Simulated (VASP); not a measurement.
# Ni3Ge (P1) in VASP: single point with r2SCAN

Aim: the single point of Ni3Ge with r2SCAN.

Program: VASP 6.6.1. These are calculated values, not measurements. Logs are shortened: lines on timing, memory, paths and dates and some standing lists are left out, and cuts for length are marked.

## (1) The cell of the first run

The typed cell holds 4 atoms: a = 3.492 Å, b = 3.519 Å, c = 3.520 Å, α = 91.12°, β = 89.57°, γ = 88.92°.

## (2) Single point, r2SCAN

Contents of POSCAR:

```
Ni3Ge
1.0
    3.4921308755      0.0330371922      0.0133476459
    0.0330371922      3.5189143404     -0.0344976617
    0.0133476459     -0.0344976617      3.5199447481
Ni Ge
3 1
Direct
    0.4739496166      0.0232595574      0.5124385135
   -0.0224428142      0.4625648026      0.4958186937
    0.4663278887      0.5002115001     -0.0363427871
   -0.0032233850      0.0275891387     -0.0046931609
```

Contents of INCAR.step1:

```
  PREC = Accurate
  ENCUT = 760
  ISMEAR = 0
  SIGMA = 0.1
  LREAL = False
  LASPH = True
  NELM = 120
  NBANDS = 42
  GGA = PE
  ALGO = Normal
  EDIFF = 1E-5
  LWAVE = True
  LCHARG = False
  GGA_COMPAT = False
```

Contents of INCAR.step2:

```
  PREC = Accurate
  ENCUT = 760
  EDIFF = 1E-6
  ISMEAR = 0
  SIGMA = 0.1
  LREAL = False
  LASPH = True
  NELM = 120
  ALGO = Normal
  ISIF = 2
  LWAVE = False
  LCHARG = True
  METAGGA = R2SCAN
  LMIXTAU = True
  LELF = True
  LVHAR = True
  NBANDS = 42
  ISTART = 1
  GGA_COMPAT = False
```

Contents of KPOINTS:

```
Automatic mesh
0
Gamma
  2 2 2
```

Potentials or basis: VASP PAW PBE potentials, release 64 (Ni_sv_GW, Ge_d).

Launch:

```console
cat potpaw_PBE.64/Ni_sv_GW/POTCAR potpaw_PBE.64/Ge_d/POTCAR > POTCAR
cp INCAR.step1 INCAR
mpirun -np 1 vasp_std > vasp.out
cp INCAR.step2 INCAR
mpirun -np 1 vasp_std > vasp.out
```

OUTCAR:

```text
PREC = Accurate
   ENCUT = 760
   EDIFF = 1E-6
   ISMEAR = 0
   LREAL = False
   LASPH = True
   NELM = 120
   ISIF = 2
   METAGGA = R2SCAN
   ISTART = 1

 ion  position               nearest neighbor table
   1  0.474  0.023  0.512-   3 2.29   2 2.30   2 2.36   4 2.37   3 2.46   4 2.48   4 2.50   4 2.57
                             3 2.58   2 2.62   3 2.64   2 2.65
   2  0.978  0.463  0.496-   1 2.30   4 2.31   4 2.35   1 2.36   3 2.38   3 2.42   3 2.53   3 2.60
                             1 2.62   4 2.63   1 2.65   4 2.68
   3  0.466  0.500  0.964-   1 2.29   4 2.36   2 2.38   2 2.42   4 2.45   1 2.46   4 2.47   2 2.53
                             1 2.58   2 2.60   1 2.64   4 2.65
   4  0.997  0.028  0.995-   2 2.31   2 2.35   3 2.36   1 2.37   3 2.45   3 2.47   1 2.48   1 2.50
                             1 2.57   2 2.63   3 2.65   2 2.68

  LATTYP: Found a triclinic cell.
 ALAT       =     3.4923126531
 B/A-ratio  =     1.4062617077
 C/A-ratio  =     1.7449356433
 COS(alpha) =     0.0048799845
 COS(beta)  =     0.5882935435
 COS(gamma) =     0.6976270717

  Lattice vectors:

 A1 = (  -3.4921308755,  -0.0330371922,  -0.0133476459)
 A2 = (  -3.4590936833,   3.4858771482,  -0.0478453076)
 A3 = (  -3.5385157136,  -3.5174538709,  -3.4987947323)

Analysis of symmetry for initial positions (statically):
=====================================================================
 Subroutine PRICEL returns:
 Original cell was already a primitive cell.

 Routine SETGRP: Setting up the symmetry group for a
 triclinic supercell.

 Subroutine GETGRP returns: Found  1 space group operations
 (whereof  1 operations were pure point group operations)
 out of a pool of  2 trial point group operations.

The static configuration has the point symmetry C_1 .

Analysis of symmetry for dynamics (positions and initial velocities):
=====================================================================
 Subroutine PRICEL returns:
 Original cell was already a primitive cell.

 Routine SETGRP: Setting up the symmetry group for a
 triclinic supercell.

 Subroutine GETGRP returns: Found  1 space group operations
 (whereof  1 operations were pure point group operations)
 out of a pool of  2 trial point group operations.

The dynamic configuration has the point symmetry C_1 .

 Subroutine INISYM returns: Found  1 space group operations
 (whereof  1 operations are pure point group operations),
 and found     1 'primitive' translations

----------------------------------------------------------------------------------------

                                     Primitive cell

  volume of cell :      43.2462

  direct lattice vectors                    reciprocal lattice vectors
     3.492130876  0.033037192  0.013347646     0.286387903 -0.002699648 -0.001112442
     0.033037192  3.518914340 -0.034497662    -0.002699648  0.284231312  0.002795882
     0.013347646 -0.034497662  3.519944748    -0.001112442  0.002795882  0.284126988

  length of vectors
     3.492312653  3.519238509  3.520139099     0.286402787  0.284257883  0.284142922

  position of ions in fractional coordinates (direct lattice)
     0.473949617  0.023259557  0.512438514
     0.977557186  0.462564803  0.495818694
     0.466327889  0.500211500  0.963657213
     0.996776615  0.027589139  0.995306839

  ion indices of the primitive-cell ions
   primitive index   ion index
                 1           1
                 2           2
                 3           3
                 4           4

----------------------------------------------------------------------------------------

 KPOINTS: Automatic mesh

Automatic generation of k-mesh.
 Grid dimensions read from file:
 generate k-points for:    2    2    2

 Generating k-lattice:

  Cartesian coordinates                     Fractional coordinates (reciprocal lattice)
     0.143193951 -0.001349824 -0.000556221     0.500000000  0.000000000  0.000000000
    -0.001349824  0.142115656  0.001397941     0.000000000  0.500000000 -0.000000000
    -0.000556221  0.001397941  0.142063494     0.000000000  0.000000000  0.500000000

  Length of vectors
     0.143201394  0.142128941  0.142071461

  Shift w.r.t. Gamma in fractional coordinates (k-lattice)
     0.000000000  0.000000000  0.000000000

 Subroutine IBZKPT returns following result:
 ===========================================

 Found      8 irreducible k-points:

 Following reciprocal coordinates:
            Coordinates               Weight
  0.000000  0.000000  0.000000      1.000000
  0.500000 -0.000000  0.000000      1.000000
  0.000000  0.500000 -0.000000      1.000000
  0.500000  0.500000 -0.000000      1.000000
 -0.000000  0.000000  0.500000      1.000000
  0.500000  0.000000  0.500000      1.000000
 -0.000000  0.500000  0.500000      1.000000
  0.500000  0.500000  0.500000      1.000000
   k-points           NKPTS =      8   k-points in BZ     NKDIM =      8   number of bands    NBANDS=     42
   number of dos      NEDOS =    301   number of ions     NIONS =      4
   total plane-waves  NPLWV =  32768
   dimension x,y,z NGX =    32 NGY =   32 NGZ =   32
   dimension x,y,z NGXF=    64 NGYF=   64 NGZF=   64
   ions per type =               3   1
   NGX,Y,Z   is equivalent  to a cutoff of  15.23, 15.12, 15.11 a.u.
   NGXF,Y,Z  is equivalent  to a cutoff of  30.47, 30.23, 30.23 a.u.
 SYSTEM =  unknown system
   PREC   = accura    normal or accurate (medium, high low for compatibility)
   ISTART =      1    job   : 0-new  1-cont  2-samecut
   ICHARG =      0    charge: 1-file 2-atom 10-const
   ISPIN  =      1    spin polarized calculation?
   LNONCOLLINEAR =      F non collinear calculations
   LSORBIT =      F    spin-orbit coupling
   LASPH  =      T    aspherical Exc in radial PAW
   ENCUT  =  760.0 eV  55.86 Ry    7.47 a.u.   7.85  7.91  7.91*2*pi/ulx,y,z
   NELM   =    120;   NELMIN=  2; NELMDL=  0     # of ELM steps
   EDIFF  = 0.1E-05   stopping-criterion for ELM
   LREAL  =      F    real-space projection
   EDIFFG = 0.1E-04   stopping-criterion for IOM
   NSW    =      0    number of steps for IOM
   IBRION =     -1    ionic relax: 0-MD 1-quasi-New 2-CG
   NFREE  =      0    steps in history (QN), initial steepest desc. (CG)
   ISIF   =      2    stress and relaxation
   ISYM   =      2    0-nonsym 1-usesym 2-fastsym
   POTIM  = 0.5000    time-step for ionic-motion
   TEBEG  =    0.0;   TEEND  =   0.0 temperature during run
   PSTRESS=    0.0 pullay stress
   NELECT =      68.0000    total number of electrons
   NUPDOWN=      -1.0000    fix difference up-down
   EMIN   =  10.00;   EMAX   =-10.00  energy-range for DOS
   EFERMI =   0.00;   METHOD = LEGACY
   ISMEAR =     0;   SIGMA  =   0.10  broadening in eV -4-tet -1-fermi 0-gaus
   EFERMI_NEDOS =   21; number of points for ismear=-14 and -15
   IALGO  =     38    algorithm
   IMIX   =      4    mixing-type and parameters
     AMIX     =   0.40;   BMIX     =  1.00
     AMIX_MAG =   1.60;   BMIX_MAG =  1.00
  volume/ion in A,a.u.               =      10.81        72.96
  Fermi-wavevector in a.u.,A,eV,Ry     =   1.903685  3.597443 49.307739  3.624017
  Thomas-Fermi vector in A             =   2.942059
   LORBIT       =      0    0 simple, 1 ext, 2 COOP (PROOUT), +10 PAW based schemes
   METAGGA = R2SCAN    functional components
   LHFCALC =     F    Hartree Fock is set to
   AEXX    =    0.0000 exact exchange contribution
   IVDW    =     0    specifies the selected vdW correction
   LEPSILON=     F    determine dielectric tensor
   LRPA    =     F    only Hartree local field effects (RPA)
 non-spin polarized calculation
 Gauss-broadening in eV      SIGMA  =   0.10
  energy-cutoff  :      760.00
  volume of cell :       43.25
 maximum number of plane-waves:      2068
 NGX is ok and might be reduce to    32
   NGX = 15   NGY = 15   NGZ = 15

 number of electron      68.0000015 magnetization

 Free energy of the ion-electron system (eV)
  ---------------------------------------------------
  ext. energy  EPLUGINS =         0.00000000
  ---------------------------------------------------
  free energy    TOTEN  =       -53.20140885 eV

  energy without entropy =      -53.14953546  energy(sigma->0) =      -53.17547216

 E-fermi :   8.9700     XC(G=0): -15.4089

 val. band max:        8.9384480566   @ k =   0.0000   0.0000   0.0000
 cond. band min:       8.9778371186   @ k =  -0.0000   0.0000   0.5000
 fundamental gap:      0.0393890620
 Fermi energy:         8.9700429133

 k-point     1 :       0.0000    0.0000    0.0000
  band No.  band energies     occupation
      1     -97.9061      2.00000
      2     -97.8643      2.00000
      3     -97.8448      2.00000
      4     -56.9171      2.00000
      5     -56.8972      2.00000
      6     -56.8850      2.00000
[... 34 lines left out ...]
     41      20.4946      0.00000
     42      20.9852      0.00000

 k-point     2 :       0.5000   -0.0000    0.0000
  band No.  band energies     occupation
      1     -97.8890      2.00000
      2     -97.8808      2.00000
      3     -97.8453      2.00000
      4     -56.8972      2.00000
      5     -56.8720      2.00000
      6     -56.8419      2.00000
[... 34 lines left out ...]
     41      17.0394      0.00000
     42      20.0996      0.00000

 k-point     3 :       0.0000    0.5000   -0.0000
  band No.  band energies     occupation
      1     -97.8987      2.00000
      2     -97.8676      2.00000
      3     -97.8488      2.00000
      4     -56.8849      2.00000
      5     -56.8791      2.00000
      6     -56.8553      2.00000
[... 34 lines left out ...]
     41      17.2487      0.00000
     42      20.1968      0.00000

 k-point     4 :       0.5000    0.5000   -0.0000
  band No.  band energies     occupation
      1     -97.8886      2.00000
      2     -97.8744      2.00000
      3     -97.8519      2.00000
      4     -56.9169      2.00000
      5     -56.8863      2.00000
      6     -56.8443      2.00000
[... 34 lines left out ...]
     41      20.0664      0.00000
     42      20.4680      0.00000

 k-point     5 :      -0.0000    0.0000    0.5000
  band No.  band energies     occupation
      1     -97.9007      2.00000
      2     -97.8645      2.00000
      3     -97.8499      2.00000
      4     -56.9010      2.00000
      5     -56.8696      2.00000
      6     -56.8599      2.00000
[... 34 lines left out ...]
     41      17.1801      0.00000
     42      20.1501      0.00000

 k-point     6 :       0.5000    0.0000    0.5000
  band No.  band energies     occupation
      1     -97.8883      2.00000
      2     -97.8767      2.00000
      3     -97.8498      2.00000
      4     -56.8984      2.00000
      5     -56.8848      2.00000
      6     -56.8655      2.00000
[... 34 lines left out ...]
     41      20.1662      0.00000
     42      20.3584      0.00000

 k-point     7 :      -0.0000    0.5000    0.5000
  band No.  band energies     occupation
      1     -97.8952      2.00000
      2     -97.8676      2.00000
      3     -97.8521      2.00000
      4     -56.8983      2.00000
      5     -56.8720      2.00000
      6     -56.8487      2.00000
[... 34 lines left out ...]
     41      20.4929      0.00000
     42      20.6019      0.00000

 k-point     8 :       0.5000    0.5000    0.5000
  band No.  band energies     occupation
      1     -97.8883      2.00000
      2     -97.8740      2.00000
      3     -97.8522      2.00000
      4     -56.9424      2.00000
      5     -56.9053      2.00000
      6     -56.8822      2.00000
[... 34 lines left out ...]
     41      27.8339      0.00000
     42      28.0601      0.00000

------------------------ aborting loop because EDIFF is reached ----------------------------------------

  FORCE on cell =-STRESS in cart. coord.  units (eV):
  Direction    XX          YY          ZZ          XY          YZ          ZX
  --------------------------------------------------------------------------------------
  -------------------------------------------------------------------------------------
  Total        2.3577053      1.5284781      2.1071294     -0.5598126      1.1919045     -0.3554057
  in kB       87.3477961     56.6267514     78.0645107    -20.7398268     44.1574422    -13.1670003
  external PRESSURE =      74.0130194 kB  Pullay stress =       0.0000000 kB

 VOLUME and BASIS-vectors are now :
 -----------------------------------------------------------------------------
  energy-cutoff  :      760.00
  volume of cell :       43.25
      direct lattice vectors                 reciprocal lattice vectors
     3.492130876  0.033037192  0.013347646     0.286387903 -0.002699648 -0.001112442
     0.033037192  3.518914340 -0.034497662    -0.002699648  0.284231312  0.002795882
     0.013347646 -0.034497662  3.519944748    -0.001112442  0.002795882  0.284126988

 POSITION                                       TOTAL-FORCE (eV/Angst)
 -----------------------------------------------------------------------------------
      1.66270      0.07983      1.80928         0.724643     -2.253845     -1.571601
      3.43566      1.64292      1.74235        -0.521316      2.545323     -0.769249
      1.65787      1.74236      3.38099         0.748052      1.396567      2.088828
      3.49507      0.09568      3.51578        -0.951380     -1.688045      0.252022
 -----------------------------------------------------------------------------------
    total drift:                                0.006925      0.003444     -0.014734

  FREE ENERGIE OF THE ION-ELECTRON SYSTEM (eV)
  ---------------------------------------------------
  free  energy   TOTEN  =       -53.2014088530 eV

  energy  without entropy=      -53.1495354594  energy(sigma->0) =      -53.17547216
```

Wall time 2.2 min (1 thread of AMD EPYC 7R13 (Zen 3), shared host); peak memory 0.17 GiB.

What came out:

```yaml
Free_energy: -53.2014 eV
Pressure: 7.4 GPa
Largest_force: 2.842 eV/Å
Band_gap_on_the_k_mesh: zero (bands 34 and 35 overlap by 0.22 eV)
```

Forces on the atoms (eV/Å):
```
Ni   0.725 -2.254 -1.572
Ni  -0.521  2.545 -0.769
Ni   0.748  1.397  2.089
Ge  -0.951 -1.688  0.252
```

Stress tensor (GPa, compression positive):
```
 8.73 -2.07 -1.32
-2.07  5.66  4.42
-1.32  4.42  7.81
```

Caveat: the k points lie up to 0.90 Å⁻¹ apart, too coarse for converged energies, forces and pressures; the PAW data sets were made with another functional, which shifts forces and pressure a little. Spin polarisation is off, so any magnetic state and its effect on volume and gap are missing.

The gap in the log of VASP goes by the Fermi energy; the results here count the filled bands.